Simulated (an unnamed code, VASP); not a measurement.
Te2Mo in VASP and in the unnamed code

```
CELL_PARAMETERS angstrom
3.84738 0.00000 0.00000
-1.92369 3.33193 0.00000
0.00000 0.00000 24.73015
ATOMIC_POSITIONS crystal
Te 0.33333 0.66667 0.07653
Te 0.66667 0.33333 0.77876
Te 0.66667 0.33333 0.92347
Te 0.33333 0.66667 0.22124
Mo 0.33333 0.66667 0.85107
Mo 0.66667 0.33333 0.14893
```

Change from the starting cell: strain +0.080 along x and y, +0.000 along z, atoms carried along.

Alike in both runs: task single point; functional r2SCAN; k mesh 12 × 12 × 2; occupations gaussian, width 0.05 eV; no spin polarisation.

```csv
,VASP,unnamed code
version,VASP 6.6.1,unnamed code
potentials or method,"VASP PAW PBE potentials, release 64 (Te, Mo_sv)","scalar-relativistic, plane waves, PAW"
plane-wave cutoff (eV),520,500
valence electrons in the cell,52,92
```

|  | VASP | unnamed code | unnamed code less VASP |
| --- | --- | --- | --- |
| gap on the k mesh at the Fermi level (eV) | 0.39 | 0.40 | +0.008 |
| least direct gap on the mesh (eV) | 0.70 | 0.70 | -0.002 |
| rms of the force components (eV/Å) | 0.488 | 0.498 | +0.0097 |

VASP's potentials were made for PBE, not for r2SCAN. Atom by atom the forces differ by 0.010 eV/Å (rms over components). VASP's potentials hold 52 valence electrons a cell and the unnamed code's 92, so a difference there can come from the potentials and not from the codes.

Spin-orbit coupling is off throughout.

Time and hardware:

- unnamed code: 31 s of wall time on 2 threads of an Arm Neoverse V2, started by `dft run input.yaml --threads 2 --pin off --max-ram 5120MiB --backend cpu --events-out ev --progress --plain --runs-dir out`.

Each run was timed once on a shared host, so it is rough. A run may also have computed things that aren't shown. The unnamed code was a development build.
